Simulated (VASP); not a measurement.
# Li14Nb16AlO48 (a cell with a defect) in VASP: further runs

Li14Nb16AlO48 (a cell with a defect) is run at these levels: PBE; tasks: single point.

All numbers are computed with VASP 6.6.1; they aren't measurements. Logs are shortened: lines on timing, memory, paths and dates and some standing lists are left out, and cuts for length are marked.

## (1) The cell of the first run

The cell holds a defect, 79 atoms: a = 11.101 Å, b = 11.101 Å, c = 11.101 Å, α = 55.75°, β = 55.75°, γ = 55.75°.

## (2) Single point, PBE

The input, INCAR:

```
  ALGO = Normal
  EDIFF = 1E-6
  ENCUT = 650
  GGA = PE
  GGA_COMPAT = False
  ISIF = 2
  ISMEAR = -1
  LASPH = True
  LCHARG = False
  LREAL = Auto
  LWAVE = False
  NBANDS = 316
  NELECT = 540.0
  NELM = 120
  PREC = Accurate
  SIGMA = 0.01
```

The input, KPOINTS:

```
k-points
0
Gamma
  1 1 1
```

The input, POSCAR:

```
Li14Nb16AlO48
1.0
    5.1899002700      2.9963903200      9.3444465000
   -5.1899002700      2.9963903200      9.3444465000
    0.0000000000     -5.9927806400      9.3444465000
Li Nb O Al
14 16 48 1
Direct
    0.3580437376      0.3633166713      0.3551672378
    0.1093351380      0.1125321165      0.1098977141
    0.1062250632      0.1074254717      0.6124413048
    0.3524103849      0.8633279097      0.3591560557
    0.1109166481      0.6111975523      0.1131107645
    0.3610465422      0.8554188551      0.8596847525
    0.1127425752      0.6076457268      0.6111953290
    0.8627870150      0.3514028146      0.3612706324
    0.6169456108      0.1102888615      0.1074683643
    0.8557641855      0.3575272512      0.8620224945
    0.6099219571      0.1096913428      0.6102883695
    0.8585743072      0.8599569927      0.3575728331
    0.6036313050      0.6055024392      0.1070801161
    0.8650603186      0.8664638138      0.8569831698
    0.5066973453      0.5021741370      0.4926226940
    0.2459614415      0.2546251918      0.2499020125
    0.4981953652      0.5018133538      0.9986695334
    0.2482032114      0.2469463472      0.7471902633
    0.5008925114      0.9994292588      0.4954437360
    0.2448258135      0.7495089217      0.2514338612
    0.5038058567      0.9911953765      1.0070215458
    0.2610837156      0.7470947888      0.7410021454
    0.9956699547      0.4984563541      0.5025486146
    0.7500514252      0.2465818277      0.2492657952
    0.9897863768      0.5099496033      1.0025340045
    0.7437662265      0.2534450512      0.7518692056
    0.9985855125      0.9984556448      0.5017895653
    0.7480067141      0.7461242116      0.2572252407
    0.9995574565      0.9960689502      0.9987004376
    0.7486687904      0.7501541754      0.7455538413
    0.1401369368      0.3216887877      0.4430871560
    0.3199842859      0.4461587721      0.1434765753
    0.4447009152      0.1400723255      0.3174871553
    0.1942644209      0.0747914123      0.3858546530
    0.3789517177      0.2204282476      0.0516598796
    0.0683381622      0.3936756277      0.1964331282
    0.1516675152      0.3263001580      0.9425996125
    0.3238347381      0.4403612547      0.6537396763
    0.4390048464      0.1525742942      0.8269211419
    0.1970530454      0.0689515473      0.8899499092
    0.3891721679      0.1970328303      0.5685777917
    0.0694602964      0.3907331366      0.6970909498
    0.1397620735      0.8216304748      0.4444952161
    0.3215601847      0.9445374737      0.1427610686
    0.4437480720      0.6341659892      0.3233429313
    0.1935700360      0.5701038610      0.3924377036
    0.3899039041      0.6955725909      0.0732560206
    0.0682933512      0.8894214613      0.1961367292
    0.1360685410      0.8186219266      0.9458182463
    0.3227838529      0.9426323727      0.6377159717
    0.4337769435      0.6464943259      0.8299089644
    0.2193442206      0.5515698724      0.8792209898
    0.3870025955      0.6985939394      0.5630231025
    0.0753983919      0.8870392291      0.6946481143
    0.6397960571      0.3198469418      0.4463292007
    0.8220362397      0.4446440167      0.1366683528
    0.9433426181      0.1412166073      0.3232609169
    0.6949180141      0.0693138924      0.3901709786
    0.8918949591      0.1947016005      0.0705479540
    0.5719130260      0.3898126097      0.1955191514
    0.6400541836      0.3221615625      0.9452241435
    0.8279463279      0.4330227468      0.6442904824
    0.9427737667      0.1369010557      0.8224985166
    0.6941933091      0.0709855726      0.8941467937
    0.8830196724      0.1957322845      0.5751048017
    0.5467748829      0.3775905143      0.7212886284
    0.6431274812      0.8288988737      0.4320117281
    0.8209965959      0.9431079982      0.1379186022
    0.9408189177      0.6385791986      0.3223440575
    0.6957773272      0.5656715516      0.3874742543
    0.8938470701      0.6938626878      0.0699284981
    0.5698393825      0.8920228374      0.1938340271
    0.6355551440      0.8224043992      0.9441932221
    0.8206355084      0.9435160970      0.6420087810
    0.9438520585      0.6415969248      0.8206611057
    0.6936829047      0.5726682479      0.8902101805
    0.8890687730      0.6948848874      0.5686871621
    0.5700009151      0.8930549071      0.6928557130
    0.3494093156      0.3528301906      0.8547352167
```

Potentials or basis: VASP PAW PBE potentials, release 64 (Li_sv, Nb_sv, O, Al).

The run is started by

```
cat potpaw_PBE.64/Li_sv/POTCAR potpaw_PBE.64/Nb_sv/POTCAR potpaw_PBE.64/O/POTCAR potpaw_PBE.64/Al/POTCAR > POTCAR
mpirun -np 1 vasp_gam > vasp.out
```

OUTCAR:

```text
EDIFF = 1E-6
   ENCUT = 650
   GGA = PE
   ISIF = 2
   ISMEAR = -1
   LASPH = True
   LREAL = Auto
   NELECT = 540.0
   NELM = 120
   PREC = Accurate

 ion  position               nearest neighbor table
   1  0.358  0.363  0.355-  46 2.07  60 2.08  41 2.10  32 2.19  31 2.26
   2  0.109  0.113  0.110-  57 2.09  44 2.10  37 2.15  59 2.26
   3  0.106  0.107  0.612-  63 2.07  50 2.11  31 2.12  54 2.24
   4  0.352  0.863  0.359-  53 2.04  34 2.06  72 2.13  44 2.20  43 2.21
   5  0.111  0.611  0.113-  49 2.04  32 2.06  69 2.07  36 2.28  71 2.28
   6  0.361  0.855  0.860-  47 2.09  78 2.09  40 2.10  51 2.14  50 2.28
   7  0.113  0.608  0.611-  75 2.09  43 2.09  38 2.13  42 2.27  46 2.27
   8  0.863  0.351  0.361-  65 2.05  36 2.08  70 2.09  57 2.18  55 2.26
   9  0.617  0.110  0.107-  68 2.03  61 2.06  33 2.08  64 2.23
  10  0.856  0.358  0.862-  59 2.07  76 2.10  42 2.11  61 2.21  62 2.22  63 2.28
  11  0.610  0.110  0.610-  55 2.07  74 2.08  39 2.18  78 2.25  58 2.29
  12  0.859  0.860  0.358-  48 2.06  58 2.07  77 2.08  67 2.21  68 2.27  69 2.28
  13  0.604  0.606  0.107-  45 2.11  73 2.13  56 2.13  47 2.16  60 2.18  76 2.19
  14  0.865  0.866  0.857-  54 2.04  64 2.06  71 2.10  74 2.29
  15  0.507  0.502  0.493-  45 1.84  55 1.87  38 1.97  70 2.06  53 2.15  66 2.28  79 3.13
  16  0.246  0.255  0.250-  36 1.87  34 1.87  35 1.95  31 2.12  32 2.15  33 2.16
  17  0.498  0.502  0.999-  51 1.85  61 1.89  32 1.89  76 2.17  47 2.18  60 2.19
[... 46 lines left out ...]
  64  0.694  0.071  0.894-  26 1.89  14 2.06  21 2.17   9 2.23
  65  0.883  0.196  0.575-  26 1.88   8 2.05  27 2.18
  66  0.547  0.378  0.721-  79 1.91  26 1.93  15 2.28
  67  0.643  0.829  0.432-  19 1.86  28 2.06  12 2.21
  68  0.821  0.943  0.138-  29 1.87   9 2.03  28 2.17  12 2.27
  69  0.941  0.639  0.322-  23 1.90   5 2.07  28 2.10  12 2.28
  70  0.696  0.566  0.387-  28 1.88  15 2.06   8 2.09
  71  0.894  0.694  0.070-  28 1.95  25 2.06  14 2.10   5 2.28
  72  0.570  0.892  0.194-  28 1.93  21 2.07   4 2.13
  73  0.636  0.822  0.944-  21 1.84  13 2.13  30 2.20
  74  0.821  0.944  0.642-  27 1.88  11 2.08  30 2.16  14 2.29
  75  0.944  0.642  0.821-  25 1.86   7 2.09  30 2.19
  76  0.694  0.573  0.890-  30 1.88  10 2.10  17 2.17  13 2.19
  77  0.889  0.695  0.569-  30 1.87  12 2.08  23 2.15
  78  0.570  0.893  0.693-  30 1.87   6 2.09  19 2.18  11 2.25
  79  0.349  0.353  0.855-  66 1.91  52 1.92  35 1.92  37 1.96  39 1.99  38 1.99  18 2.94  25 3.11
                            21 3.13  15 3.13

  LATTYP: Found a trigonal (rhomboedric) cell.
 ALAT       =    11.1009954578
 COS(alpha) =     0.5628563531

  Lattice vectors:

 A1 = (   5.1899002700,   2.9963903200,   9.3444465000)
 A2 = (  -5.1899002700,   2.9963903200,   9.3444465000)
 A3 = (   0.0000000000,  -5.9927806400,   9.3444465000)

Analysis of symmetry for initial positions (statically):
=====================================================================
 Subroutine PRICEL returns:
 Original cell was already a primitive cell.

 Routine SETGRP: Setting up the symmetry group for a
 trigonal (rhombohedral) supercell.

 Subroutine GETGRP returns: Found  1 space group operations
 (whereof  1 operations were pure point group operations)
 out of a pool of 12 trial point group operations.

The static configuration has the point symmetry C_1 .

Analysis of symmetry for dynamics (positions and initial velocities):
=====================================================================
 Subroutine PRICEL returns:
 Original cell was already a primitive cell.

 Routine SETGRP: Setting up the symmetry group for a
 trigonal (rhombohedral) supercell.

 Subroutine GETGRP returns: Found  1 space group operations
 (whereof  1 operations were pure point group operations)
 out of a pool of 12 trial point group operations.

The dynamic configuration has the point symmetry C_1 .

[... 197 lines left out ...]
     0.116824313  0.116824313  0.116824313

  Shift w.r.t. Gamma in fractional coordinates (k-lattice)
     0.000000000  0.000000000  0.000000000

[... 35 lines left out ...]
   TEBEG  =    0.0;   TEEND  =   0.0 temperature during run
   PSTRESS=    0.0 pullay stress
   NELECT =     540.0000    total number of electrons
   NUPDOWN=      -1.0000    fix difference up-down
   EMIN   =  10.00;   EMAX   =-10.00  energy-range for DOS
   EFERMI =   0.00;   METHOD = LEGACY
   ISMEAR =    -1;   SIGMA  =   0.01  broadening in eV -4-tet -1-fermi 0-gaus
   EFERMI_NEDOS =   21; number of points for ismear=-14 and -15
   IALGO  =     38    algorithm
   IMIX   =      4    mixing-type and parameters
     AMIX     =   0.40;   BMIX     =  1.00
     AMIX_MAG =   1.60;   BMIX_MAG =  1.00
  volume/ion in A,a.u.               =      11.04        74.48
  Fermi-wavevector in a.u.,A,eV,Ry     =   1.395464  2.637045 26.494899  1.947320
  Thomas-Fermi vector in A             =   2.518913
   LORBIT       =      0    0 simple, 1 ext, 2 COOP (PROOUT), +10 PAW based schemes
   GGA     = PE    functional components
   LHFCALC =     F    Hartree Fock is set to
   AEXX    =    0.0000 exact exchange contribution
   IVDW    =     0    specifies the selected vdW correction
   LEPSILON=     F    determine dielectric tensor
   LRPA    =     F    only Hartree local field effects (RPA)
 non-spin polarized calculation
  energy-cutoff  :      650.00
  volume of cell :      871.89
 maximum number of plane-waves:     16415
 NGX is ok and might be reduce to    96
   NGX = 47   NGY = 47   NGZ = 47

 number of electron     540.0000007 magnetization

 Free energy of the ion-electron system (eV)
  ---------------------------------------------------
  ext. energy  EPLUGINS =         0.00000000
  ---------------------------------------------------
  free energy    TOTEN  =      -644.65198846 eV

  energy without entropy =     -644.65198846  energy(sigma->0) =     -644.65198846

 E-fermi :   3.6495     XC(G=0): -10.6377

 val. band max:        3.3722166502   @ k =   0.0000   0.0000   0.0000
 cond. band min:       6.8075646509   @ k =   0.0000   0.0000   0.0000
 fundamental gap:      3.4353480007
 Fermi energy:         3.6494893043

 k-point     1 :       0.0000    0.0000    0.0000
  band No.  band energies     occupation
      1     -51.1607      2.00000
      2     -50.9841      2.00000
      3     -50.9778      2.00000
      4     -50.9759      2.00000
      5     -50.9480      2.00000
      6     -50.9348      2.00000
[... 274 lines left out ...]
    281       7.3034      0.00000
    282       7.3891      0.00000
 [bands above 282 left out]

------------------------ aborting loop because EDIFF is reached ----------------------------------------

  FORCE on cell =-STRESS in cart. coord.  units (eV):
  Direction    XX          YY          ZZ          XY          YZ          ZX
  --------------------------------------------------------------------------------------
  -------------------------------------------------------------------------------------
  Total      -15.5712385    -15.3078798    -11.4184305      0.4657075      0.2373347     -0.1323044
  in kB      -28.6135346    -28.1295896    -20.9823808      0.8557789      0.4361237     -0.2431210
  external PRESSURE =     -25.9085017 kB  Pullay stress =       0.0000000 kB

 VOLUME and BASIS-vectors are now :
 -----------------------------------------------------------------------------
  energy-cutoff  :      650.00
  volume of cell :      871.89
      direct lattice vectors                 reciprocal lattice vectors
     5.189900270  2.996390320  9.344446500     0.096340965  0.055622482  0.035671811
    -5.189900270  2.996390320  9.344446500    -0.096340965  0.055622482  0.035671811
     0.000000000 -5.992780640  9.344446500     0.000000000 -0.111244964  0.035671811

 POSITION                                       TOTAL-FORCE (eV/Angst)
 -----------------------------------------------------------------------------------
     -0.02737      0.03304     10.05956         0.004944      0.001014      0.001038
     -0.01659      0.00621      3.10016         0.001556     -0.005801     -0.006432
     -0.00623     -3.03005      7.71937         0.001093      0.000933      0.000016
     -2.65161      1.49048     14.71652        -0.000674      0.001570      0.002215
     -2.59641      1.48589      7.80471        -0.001959      0.002947     -0.011831
     -2.56574     -1.50690     19.40047         0.002019      0.001738      0.000078
[... 71 lines left out ...]
     -1.67662      0.23175     20.14580         0.001938      0.001704     -0.015376
     -0.01775     -3.01806     14.54907         0.006432      0.001994      0.020161
 -----------------------------------------------------------------------------------
    total drift:                                0.014391     -0.006434      0.013925

  FREE ENERGIE OF THE ION-ELECTRON SYSTEM (eV)
  ---------------------------------------------------
  free  energy   TOTEN  =      -644.6519884610 eV

  energy  without entropy=     -644.6519884610  energy(sigma->0) =     -644.65198846
```

Wall time 33 min (1 thread of Intel Xeon 8259CL, shared host); peak memory 1.7 GiB.

Results:

```
Free energy   : -644.6520 eV
Largest force : 0.046 eV/Å
```

Forces on the atoms (eV/Å):
```
Li   0.005  0.001  0.001
Li   0.002 -0.006 -0.006
Li   0.001  0.001  0.000
Li  -0.001  0.002  0.002
Li  -0.002  0.003 -0.012
Li   0.002  0.002  0.000
Li  -0.002  0.005 -0.004
Li  -0.002  0.001  0.002
Li  -0.007  0.004 -0.006
Li   0.000  0.000 -0.004
Li   0.001 -0.004  0.006
Li  -0.003  0.000 -0.001
Li  -0.001  0.001 -0.004
Li   0.000 -0.004 -0.007
Nb  -0.004 -0.009  0.038
Nb  -0.002 -0.005  0.020
Nb  -0.002 -0.001  0.044
Nb  -0.007 -0.004  0.023
Nb  -0.011  0.004  0.042
Nb  -0.003  0.008  0.039
Nb  -0.004  0.015  0.032
Nb  -0.010 -0.003  0.030
Nb  -0.007  0.018  0.040
Nb   0.002 -0.006  0.038
Nb  -0.014 -0.003  0.042
Nb  -0.005  0.006  0.042
Nb  -0.003  0.005  0.036
Nb  -0.013 -0.003  0.042
Nb  -0.007  0.005  0.045
Nb  -0.008  0.012  0.024
O   -0.007  0.006 -0.011
O    0.008 -0.003 -0.006
O    0.009 -0.018  0.000
O   -0.009  0.003 -0.003
O    0.000 -0.005 -0.006
O    0.008  0.003 -0.008
O    0.005  0.016 -0.011
O    0.009 -0.010 -0.008
O   -0.001 -0.012 -0.006
O   -0.010  0.001 -0.016
O    0.014 -0.009 -0.021
O    0.003  0.006 -0.016
O   -0.006  0.005 -0.011
O    0.003 -0.010 -0.019
O   -0.009  0.010 -0.023
O   -0.010 -0.012 -0.016
O    0.007 -0.005 -0.016
O    0.001  0.006 -0.015
O    0.003  0.009 -0.006
O    0.013  0.008 -0.007
O   -0.002 -0.012 -0.011
O    0.001 -0.004 -0.008
O    0.009 -0.005 -0.013
O    0.005  0.011 -0.009
O    0.001  0.013 -0.019
O    0.003 -0.010 -0.022
O   -0.004 -0.002 -0.019
O   -0.013 -0.001 -0.020
O    0.002 -0.008 -0.012
O    0.005  0.007 -0.010
O   -0.003  0.009 -0.005
O    0.016 -0.007 -0.013
O   -0.006 -0.009 -0.011
O   -0.007 -0.005 -0.009
O    0.007 -0.002 -0.008
O    0.005 -0.005 -0.010
O   -0.001  0.021 -0.014
O    0.016 -0.003 -0.003
O   -0.002 -0.016 -0.004
O   -0.009  0.001 -0.013
O    0.014 -0.013 -0.010
O    0.007  0.008 -0.007
O    0.010  0.008 -0.020
O    0.011 -0.001 -0.012
O   -0.003  0.000 -0.015
O   -0.006 -0.003 -0.011
O    0.007 -0.008 -0.014
O    0.002  0.002 -0.015
Al   0.006  0.002  0.020
```

Levels at points of the mesh, in eV from the Fermi level:
```csv
k point,band 266,band 267,band 268,band 269,band 270,band 271,band 272,band 273,band 274,band 275
"(0.00, 0.00, 0.00)",-0.45,-0.41,-0.37,-0.31,-0.28,3.16,3.24,3.29,3.37,3.41
```

Caveat: the k points lie up to 0.73 Å⁻¹ apart; the cell carries a net charge on a neutralising background, which shifts energy and pressure; the cell is charged against a uniform background, so pressure and absolute levels hang on convention.

(Continued in part 2 of 2.)
